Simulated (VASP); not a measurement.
# Si3B4 (P6/mmm) in VASP: relaxation of cell and atoms with PBE

Aim: the relaxation of cell and atoms of Si3B4 with PBE.

Everything below comes from runs of VASP 6.6.1. Logs are shortened: lines on timing, memory, paths and dates and some standing lists are left out, and cuts for length are marked.

### Step 1. The cell of the first run

Symmetry: P6/mmm, No. 191, hexagonal system. The conventional cell has a = 4.517 Å, b = 4.517 Å, c = 4.583 Å, α = 90.00°, β = 90.00°, γ = 120.00°. Si (site symmetry mmm) has 4 Si at 2.26 Å and 8 B at 2.55 to 2.64 Å within 3.0 Å. Within 2.9 Å of B (site symmetry 6mm) lie 8 B at 2.20 to 2.83 Å and 6 Si at 2.55 Å. B (site symmetry -6m2) has 9 B at 2.61 to 2.83 Å and 6 Si at 2.64 Å within 3.4 Å.

The cell was generated, and may not be a known phase.

### Step 2. Relaxation of cell and atoms, PBE

File INCAR:

```
PREC = Accurate
ENCUT = 500
EDIFF = 1E-7
ISMEAR = 0
SIGMA = 0.2
LREAL = False
LASPH = True
NELM = 120
ALGO = Normal
ISIF = 3
LWAVE = False
LCHARG = False
GGA = PE
IBRION = 2
NSW = 36
EDIFFG = -0.08
GGA_COMPAT = False
NELMIN = 4
```

File KPOINTS:

```
regular mesh
0
Gamma
  4 4 4
```

File POSCAR:

```
Si3B4
1.0
    4.5168232000      0.0000000000      0.0000000000
   -2.2584116000      3.9116836300      0.0000000000
    0.0000000000      0.0000000000      4.5834739300
Si B
3 4
Direct
    0.5000000000      0.0000000000      0.0000000000
    0.0000000000      0.5000000000      0.0000000000
    0.5000000000      0.5000000000      0.0000000000
    0.0000000000      0.0000000000      0.2596834300
    0.0000000000      0.0000000000      0.7403165700
    0.3333333300      0.6666666700      0.5000000000
    0.6666666700      0.3333333300      0.5000000000
```

Potentials or basis: VASP PAW PBE potentials, release 64 (Si, B).

On the command line:

```sh
cat potpaw_PBE.64/Si/POTCAR potpaw_PBE.64/B/POTCAR > POTCAR
mpirun -np 1 vasp_std > vasp.out
```

OUTCAR:

```text
PREC = Accurate
   ENCUT = 500
   EDIFF = 1E-7
   ISMEAR = 0
   LREAL = False
   LASPH = True
   NELM = 120
   ISIF = 3
   GGA = PE
   IBRION = 2
   NSW = 36
   EDIFFG = -0.08
   NELMIN = 4

 ion  position               nearest neighbor table
   1  0.500  0.000  0.000-   2 2.26   3 2.26   3 2.26   2 2.26   4 2.55   4 2.55   5 2.55   5 2.55
                             6 2.64   7 2.64   6 2.64   7 2.64
   2  0.000  0.500  0.000-   1 2.26   1 2.26   3 2.26   3 2.26   4 2.55   5 2.55   4 2.55   5 2.55
                             6 2.64   7 2.64   6 2.64   7 2.64
   3  0.500  0.500  0.000-   1 2.26   1 2.26   2 2.26   2 2.26   4 2.55   5 2.55   4 2.55   5 2.55
                             6 2.64   7 2.64   6 2.64   7 2.64
   4  0.000  0.000  0.260-   2 2.55   3 2.55   2 2.55   3 2.55   1 2.55   1 2.55
   5  0.000  0.000  0.740-   2 2.55   3 2.55   2 2.55   3 2.55   1 2.55   1 2.55
   6  0.333  0.667  0.500-   1 2.64   1 2.64   2 2.64   2 2.64   3 2.64   3 2.64
   7  0.667  0.333  0.500-   1 2.64   1 2.64   2 2.64   2 2.64   3 2.64   3 2.64

  LATTYP: Found a hexagonal cell.
 ALAT       =     4.5168232000
 C/A-ratio  =     1.0147561078

  Lattice vectors:

 A1 = (   4.5168232000,   0.0000000000,   0.0000000000)
 A2 = (  -2.2584116000,   3.9116836300,   0.0000000000)
 A3 = (   0.0000000000,   0.0000000000,   4.5834739300)

Analysis of symmetry for initial positions (statically):
=====================================================================
 Subroutine PRICEL returns:
 Original cell was already a primitive cell.

 Routine SETGRP: Setting up the symmetry group for a
 hexagonal supercell.

 Subroutine GETGRP returns: Found 24 space group operations
 (whereof 24 operations were pure point group operations)
 out of a pool of 24 trial point group operations.

The static configuration has the point symmetry D_6h.

Analysis of symmetry for dynamics (positions and initial velocities):
=====================================================================
 Subroutine PRICEL returns:
 Original cell was already a primitive cell.

 Routine SETGRP: Setting up the symmetry group for a
 hexagonal supercell.

 Subroutine GETGRP returns: Found 24 space group operations
 (whereof 24 operations were pure point group operations)
 out of a pool of 24 trial point group operations.

The dynamic configuration has the point symmetry D_6h.

 Subroutine INISYM returns: Found 24 space group operations
 (whereof 24 operations are pure point group operations),
 and found     1 'primitive' translations

----------------------------------------------------------------------------------------

                                     Primitive cell

  volume of cell :      80.9826

[... 107 lines left out ...]
  Fermi-wavevector in a.u.,A,eV,Ry     =   1.091477  2.062593 16.208930  1.191323
  Thomas-Fermi vector in A             =   2.227723
   LORBIT       =      0    0 simple, 1 ext, 2 COOP (PROOUT), +10 PAW based schemes
   GGA     = PE    functional components
   LHFCALC =     F    Hartree Fock is set to
   AEXX    =    0.0000 exact exchange contribution
   IVDW    =     0    specifies the selected vdW correction
   LEPSILON=     F    determine dielectric tensor
   LRPA    =     F    only Hartree local field effects (RPA)
 conjugate gradient relaxation of ions
 non-spin polarized calculation
 Gauss-broadening in eV      SIGMA  =   0.20
  energy-cutoff  :      500.00
  volume of cell :       80.98
 maximum number of plane-waves:      2075
 NGX is ok and might be reduce to    36

--------------------------------------- Ionic step        1  -------------------------------------------

 number of electron      23.9999999 magnetization

 Free energy of the ion-electron system (eV)
  ---------------------------------------------------
  ext. energy  EPLUGINS =         0.00000000
  ---------------------------------------------------
  free energy    TOTEN  =       -29.75988824 eV

  energy without entropy =      -29.67675197  energy(sigma->0) =      -29.71832011

------------------------ aborting loop because EDIFF is reached ----------------------------------------

  FORCE on cell =-STRESS in cart. coord.  units (eV):
  Direction    XX          YY          ZZ          XY          YZ          ZX
  --------------------------------------------------------------------------------------
  -------------------------------------------------------------------------------------
  Total        4.0149748      4.0149748    -16.1525751      0.0000000      0.0000000      0.0000000
  in kB       79.4331585     79.4331582   -319.5661508      0.0000000      0.0000000      0.0000000
  external PRESSURE =     -53.5666114 kB  Pullay stress =       0.0000000 kB
[... 104 lines left out ...]
  FREE ENERGIE OF THE ION-ELECTRON SYSTEM (eV)
  ---------------------------------------------------
  free  energy   TOTEN  =       -25.8692964415 eV

  energy  without entropy=      -25.8443600017  energy(sigma->0) =      -25.85682822

 E-fermi :  10.3010     XC(G=0): -12.0379

 val. band max:       10.0894108069   @ k =   0.5000   0.0000   0.5000
 cond. band min:      10.3958834898   @ k =   0.2500   0.0000   0.0000
 fundamental gap:      0.3064726829
 Fermi energy:        10.3009868450

 k-point     1 :       0.0000    0.0000    0.0000
  band No.  band energies     occupation
      1      -6.0086      2.00000
      2      -0.3338      2.00000
      3       0.9780      2.00000
      4       1.6505      2.00000
      5       1.6505      2.00000
      6       2.4383      2.00000
[... 205 lines left out ...]
      3      -0.2444      2.00000
      4       0.8413      2.00000
      5       1.3333      2.00000
      6       1.4379      2.00000
[... 8 lines left out ...]
     15      12.0404      0.00000
     16      12.0968      0.00000

[... ionic steps 4 to 18 ...]

--------------------------------------- Ionic step       19  -------------------------------------------

 number of electron      24.0000000 magnetization

------------------------ aborting loop because EDIFF is reached ----------------------------------------
[... 77 lines left out ...]
--------------------------------------- Ionic step       21  -------------------------------------------

 number of electron      24.0000000 magnetization

 Free energy of the ion-electron system (eV)
  ---------------------------------------------------
  ext. energy  EPLUGINS =         0.00000000
  ---------------------------------------------------
  free energy    TOTEN  =       -37.55041766 eV

  energy without entropy =      -37.49278204  energy(sigma->0) =      -37.52159985

 E-fermi :   7.9205     XC(G=0): -11.2518

 val. band max:        7.8625249144   @ k =   0.2500   0.0000   0.0000
 cond. band min:       7.9377199002   @ k =   0.5000   0.0000   0.5000
 fundamental gap:      0.0751949858
 Fermi energy:         7.9205482950

 k-point     1 :       0.0000    0.0000    0.0000
  band No.  band energies     occupation
      1      -6.5584      2.00000
      2      -1.6456      2.00000
      3      -0.9540      2.00000
      4      -0.0700      2.00000
      5      -0.0700      2.00000
      6       1.3976      2.00000
[... 251 lines left out ...]
  FREE ENERGIE OF THE ION-ELECTRON SYSTEM (eV)
  ---------------------------------------------------
  free  energy   TOTEN  =       -37.5504176587 eV

  energy  without entropy=      -37.4927820394  energy(sigma->0) =      -37.52159985

 reached required accuracy - stopping structural energy minimisation
```

OSZICAR:

```text
N       E                     dE             d eps       ncg     rms          rms(c)
DAV:   1     0.454510680390E+02    0.45451E+02   -0.99923E+03   384   0.126E+03
DAV:   2    -0.265633903011E+02   -0.72014E+02   -0.70609E+02   496   0.175E+02
DAV:   3    -0.301058027564E+02   -0.35424E+01   -0.35084E+01   536   0.337E+01
[... 243 lines left out ...]
DAV:   3    -0.375504314353E+02    0.22276E-03   -0.53385E-04   440   0.132E-01    0.187E-02
DAV:   4    -0.375504204096E+02    0.11026E-04   -0.29119E-05   424   0.330E-02    0.750E-03
DAV:   5    -0.375504185889E+02    0.18207E-05   -0.20141E-06   504   0.767E-03    0.546E-03
DAV:   6    -0.375504177386E+02    0.85029E-06   -0.23854E-07   256   0.350E-03    0.111E-03
DAV:   7    -0.375504176587E+02    0.79907E-07   -0.38445E-08   216   0.135E-03
  21 F= -.37550418E+02 E0= -.37521600E+02  d E =-.189240E-02
```

Wall time 5.6 min (1 thread of Intel Xeon (Emerald Rapids), shared host); peak memory 0.21 GiB.

Results:

| Property | Result |
| --- | --- |
| Free energy | -37.5504 eV |
| Relaxed volume | 10.70 Å³/atom |
| Relaxed cell | a = 5.291 Å, b = 5.291 Å, c = 3.088 Å, α = 90.00°, β = 90.00°, γ = 120.00° |
| Space group after relaxing (to 0.1 Å) | P6/mmm (No. 191) |
| Pressure after relaxing | -0.2 GPa |
| Largest force after relaxing | 0.007 eV/Å |
| Band gap on the k mesh | zero (bands 12 and 13 overlap by 2.57 eV) |

Forces on the atoms (eV/Å):
```
Si   0.000  0.000  0.000
Si   0.000  0.000  0.000
Si   0.000  0.000  0.000
B    0.000  0.000  0.007
B    0.000  0.000 -0.007
B    0.000  0.000  0.000
B    0.000  0.000  0.000
```

Stress tensor (GPa, compression positive):
```
-0.10  0.00  0.00
 0.00 -0.10  0.00
 0.00  0.00 -0.30
```

Final structure:
```yaml
crystal:
  lattice:
    - [5.29150, 0.00000, 0.00000]
    - [-2.64575, 4.58257, 0.00000]
    - [0.00000, 0.00000, 3.08781]
  atoms:
    - { symbol: Si, position: [0.50000, 0.00000, 0.00000] }
    - { symbol: Si, position: [0.00000, 0.50000, 0.00000] }
    - { symbol: Si, position: [0.50000, 0.50000, 0.00000] }
    - { symbol: B, position: [0.00000, 0.00000, 0.24652] }
    - { symbol: B, position: [0.00000, 0.00000, 0.75348] }
    - { symbol: B, position: [0.33333, 0.66667, 0.50000] }
    - { symbol: B, position: [0.66667, 0.33333, 0.50000] }
```

Caveat: the k points lie up to 0.51 Å⁻¹ apart in the final cell, too coarse for converged energies and pressures of a metal; a cell axis changed by over 15 % at a fixed basis, so the end point is rough.

The gap in the log of VASP goes by the Fermi energy; the results here count the filled bands.